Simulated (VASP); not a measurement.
# HoSiI4 (I-4m2) in VASP: single point with PBE

Aim: the single point of HoSiI4 with PBE.

All numbers are computed with VASP 6.6.1; they aren't measurements. Logs are shortened: lines on timing, memory, paths and dates and some standing lists are left out, and cuts for length are marked.

## 1. The cell of the first run

Symmetry: I-4m2, No. 119, tetragonal system. Conventional cell: a = 7.681 Å, b = 7.681 Å, c = 7.649 Å, α = 90.00°, β = 90.00°, γ = 90.00°. Ho (site symmetry -4m2) has 8 I at 3.32 Å and 4 Si at 4.29 Å within 4.4 Å. Si (site symmetry -4m2) has 4 I at 2.82 Å within 3.7 Å. Within 4.0 Å of I (site symmetry 2) lie 1 Si at 2.82 Å and 2 Ho at 3.32 Å and 6 I at 3.70 to 3.98 Å.

The cell was built from a structure type or drawn by symmetry, and may not be a known phase.

## 2. Single point, PBE

INCAR

```
SYSTEM = HoSiI4
ALGO = Normal ; EDIFF = 1E-6
ENCUT = 500 ; GGA = PE
GGA_COMPAT = .FALSE. ; ISIF = 2
ISMEAR = 0 ; LASPH = .TRUE.
LCHARG = .TRUE. ; LELF = .TRUE.
LMAXMIX = 6 ; LREAL = .FALSE.
LVHAR = .TRUE. ; LWAVE = .FALSE.
NBANDS = 30 ; NELM = 200
PREC = Accurate ; SIGMA = 0.2
```

KPOINTS

```
k-points
0
G
  3 3 3
  0 0 0
```

POSCAR

```
HoSiI4
1.0
   -3.8406499734      3.8406499734      3.8245423715
    3.8406499734     -3.8406499734      3.8245423715
    3.8406499734      3.8406499734     -3.8245423715
Ho Si I
1 1 4
Direct
    0.0000000000      0.0000000000      0.0000000000
    0.7500000000      0.2500000000      0.5000000000
    0.4906236501     -0.0093763499     -0.0187526998
    1.0093763499      0.5093763499      1.0187526998
    1.0093763499     -0.0093763499      0.5000000000
    0.4906236501      0.5093763499      0.5000000000
```

Potentials or basis: VASP PAW PBE potentials, release 64 (Ho_3, Si, I), 4f in core.

Run with:

```console
$ cat potpaw_PBE.64/Ho_3/POTCAR potpaw_PBE.64/Si/POTCAR potpaw_PBE.64/I/POTCAR > POTCAR
$ mpirun -np 1 vasp_std > vasp.out
```

OUTCAR:

```text
SYSTEM = HoSiI4
   EDIFF = 1E-6
   ENCUT = 500
   GGA = PE
   ISIF = 2
   ISMEAR = 0
   LASPH = .TRUE.
   LREAL = .FALSE.
   NELM = 200
   PREC = Accurate

 ion  position               nearest neighbor table
   1  0.000  0.000  0.000-   3 3.32   4 3.32   6 3.32   5 3.32   5 3.32   6 3.32   3 3.32   4 3.32

   2  0.750  0.250  0.500-   4 2.82   3 2.82   6 2.82   5 2.82
   3  0.491  0.991  0.981-   2 2.82   1 3.32   1 3.32
   4  0.009  0.509  0.019-   2 2.82   1 3.32   1 3.32
   5  0.009  0.991  0.500-   2 2.82   1 3.32   1 3.32
   6  0.491  0.509  0.500-   2 2.82   1 3.32   1 3.32

  LATTYP: Found a body centered tetragonal cell.
 ALAT       =     7.6812999468
 C/A-ratio  =     0.9958060219

  Lattice vectors:

 A1 = (  -3.8406499734,   3.8406499734,   3.8245423715)
 A2 = (   3.8406499734,  -3.8406499734,   3.8245423715)
 A3 = (   3.8406499734,   3.8406499734,  -3.8245423715)

Analysis of symmetry for initial positions (statically):
=====================================================================
 Subroutine PRICEL returns:
 Original cell was already a primitive cell.

 Routine SETGRP: Setting up the symmetry group for a
 body centered tetragonal supercell.

 Subroutine GETGRP returns: Found  8 space group operations
 (whereof  8 operations were pure point group operations)
 out of a pool of 16 trial point group operations.

The static configuration has the point symmetry D_2d.

Analysis of symmetry for dynamics (positions and initial velocities):
=====================================================================
 Subroutine PRICEL returns:
 Original cell was already a primitive cell.

 Routine SETGRP: Setting up the symmetry group for a
 body centered tetragonal supercell.

 Subroutine GETGRP returns: Found  8 space group operations
 (whereof  8 operations were pure point group operations)
 out of a pool of 16 trial point group operations.

The dynamic configuration has the point symmetry D_2d.

 Subroutine INISYM returns: Found  8 space group operations
 (whereof  8 operations are pure point group operations),
 and found     1 'primitive' translations

----------------------------------------------------------------------------------------

[... 79 lines left out ...]
   ENCUT  =  500.0 eV  36.75 Ry    6.06 a.u.  12.11 12.11 12.11*2*pi/ulx,y,z
   NELM   =    200;   NELMIN=  2; NELMDL= -5     # of ELM steps
   EDIFF  = 0.1E-05   stopping-criterion for ELM
   LREAL  =      F    real-space projection
   EDIFFG = 0.1E-04   stopping-criterion for IOM
   NSW    =      0    number of steps for IOM
   IBRION =     -1    ionic relax: 0-MD 1-quasi-New 2-CG
   NFREE  =      0    steps in history (QN), initial steepest desc. (CG)
   ISIF   =      2    stress and relaxation
   ISYM   =      2    0-nonsym 1-usesym 2-fastsym
   POTIM  = 0.5000    time-step for ionic-motion
   TEBEG  =    0.0;   TEEND  =   0.0 temperature during run
   PSTRESS=    0.0 pullay stress
   NELECT =      41.0000    total number of electrons
   NUPDOWN=      -1.0000    fix difference up-down
   EMIN   =  10.00;   EMAX   =-10.00  energy-range for DOS
   EFERMI =   0.00;   METHOD = LEGACY
   ISMEAR =     0;   SIGMA  =   0.20  broadening in eV -4-tet -1-fermi 0-gaus
   EFERMI_NEDOS =   21; number of points for ismear=-14 and -15
   IALGO  =     38    algorithm
   IMIX   =      4    mixing-type and parameters
     AMIX     =   0.40;   BMIX     =  1.00
     AMIX_MAG =   1.60;   BMIX_MAG =  1.00
  volume/ion in A,a.u.               =      37.61       253.80
  Fermi-wavevector in a.u.,A,eV,Ry     =   0.927228  1.752207 11.697630  0.859752
  Thomas-Fermi vector in A             =   2.053275
   LORBIT       =      0    0 simple, 1 ext, 2 COOP (PROOUT), +10 PAW based schemes
   GGA     = PE    functional components
   LHFCALC =     F    Hartree Fock is set to
   AEXX    =    0.0000 exact exchange contribution
   IVDW    =     0    specifies the selected vdW correction
   LEPSILON=     F    determine dielectric tensor
   LRPA    =     F    only Hartree local field effects (RPA)
 non-spin polarized calculation
 Gauss-broadening in eV      SIGMA  =   0.20
  energy-cutoff  :      500.00
  volume of cell :      225.66
 maximum number of plane-waves:      5738
   NGX = 25   NGY = 25   NGZ = 25

 number of electron      41.0000000 magnetization

 Free energy of the ion-electron system (eV)
  ---------------------------------------------------
  ext. energy  EPLUGINS =         0.00000000
  ---------------------------------------------------
  free energy    TOTEN  =       -18.14995132 eV

  energy without entropy =      -18.12506093  energy(sigma->0) =      -18.13750612

 E-fermi :   4.2024     XC(G=0):  -8.3090

 val. band max:        4.1301360348   @ k =   0.0000   0.0000   0.0000
 cond. band min:       4.4043268701   @ k =  -0.3333   0.3333   0.3333
 fundamental gap:      0.2741908353
 Fermi energy:         4.2024251486

 k-point     1 :       0.0000    0.0000    0.0000
  band No.  band energies     occupation
      1     -22.2596      2.00000
      2     -22.1780      2.00000
      3     -22.1780      2.00000
      4      -9.9088      2.00000
      5      -8.9488      2.00000
      6      -8.9488      2.00000
[... 187 lines left out ...]
     29       7.0197      0.00000
     30       8.4992      0.00000

------------------------ aborting loop because EDIFF is reached ----------------------------------------

  FORCE on cell =-STRESS in cart. coord.  units (eV):
  Direction    XX          YY          ZZ          XY          YZ          ZX
  --------------------------------------------------------------------------------------
  -------------------------------------------------------------------------------------
  Total        0.0862543      0.0862543      0.2039108      0.0000000      0.0000000      0.0000000
  in kB        0.6124105      0.6124105      1.4477780      0.0000000      0.0000000      0.0000000
  external PRESSURE =       0.8908664 kB  Pullay stress =       0.0000000 kB

 VOLUME and BASIS-vectors are now :
 -----------------------------------------------------------------------------
  energy-cutoff  :      500.00
  volume of cell :      225.66
      direct lattice vectors                 reciprocal lattice vectors
    -3.840649973  3.840649973  3.824542372     0.000000000  0.130186297  0.130734596
     3.840649973 -3.840649973  3.824542372     0.130186297  0.000000000  0.130734596
     3.840649973  3.840649973 -3.824542372     0.130186297  0.130186297  0.000000000

 POSITION                                       TOTAL-FORCE (eV/Angst)
 -----------------------------------------------------------------------------------
      0.00000      0.00000      0.00000        -0.000000     -0.000000     -0.000000
     -0.00000      3.84065      1.91227        -0.000000     -0.000000     -0.000000
      5.68895      1.84830      1.91227        -0.011512     -0.011512     -0.000000
      1.99235     -1.84830      1.91227         0.011512      0.011512      0.000000
      5.68895     -1.84830      1.91227        -0.011512      0.011512     -0.000000
      1.99235      1.84830      1.91227         0.011512     -0.011512     -0.000000
 -----------------------------------------------------------------------------------
    total drift:                                0.000000     -0.000000     -0.000000

  FREE ENERGIE OF THE ION-ELECTRON SYSTEM (eV)
  ---------------------------------------------------
  free  energy   TOTEN  =       -18.1499513177 eV

  energy  without entropy=      -18.1250609273  energy(sigma->0) =      -18.13750612
```

stdout:

```text
POSCAR found type information on POSCAR HoSiI
 POSCAR found :  3 types and       6 ions
 scaLAPACK will be used
 LDA part: xc-table for (Slater+PW92), standard interpolation
 POSCAR, INCAR and KPOINTS ok, starting setup
 FFT: planning ... GRIDC
 FFT: planning ... GRID_SOFT
 FFT: planning ... GRID
 WAVECAR not read
 entering main loop
```

Run time: 32 s. Hardware: 1 thread of Intel Xeon 6975P-C (Granite Rapids), shared host; peak memory 0.33 GiB.

Results:

* Free energy: -18.1500 eV
* Pressure: 0.1 GPa
* Largest force: 0.016 eV/Å
* Band gap on the k mesh: zero (an odd number of electrons rules out a gap without spin polarisation)

Forces in eV/Å, atoms in the order of the input:
```
Ho   0.000  0.000  0.000
Si   0.000  0.000  0.000
I   -0.012 -0.012  0.000
I    0.012  0.012  0.000
I   -0.012  0.012  0.000
I    0.012 -0.012  0.000
```

Stress tensor (GPa, compression positive):
```
0.06 0.00 0.00
0.00 0.06 0.00
0.00 0.00 0.14
```

Caveat: the k points lie up to 0.39 Å⁻¹ apart, too coarse for converged energies and pressures of a metal; spin-orbit coupling is left out, which moves the levels of the heavy elements; the 4f electrons are frozen in the core, so they carry no moment and show no levels; an odd number of electrons without spin polarisation forces a metal; a magnetic or distorted state may lie lower; the run has no spin polarisation. Spin polarisation is off, so any magnetic state and its effect on volume and gap are missing.
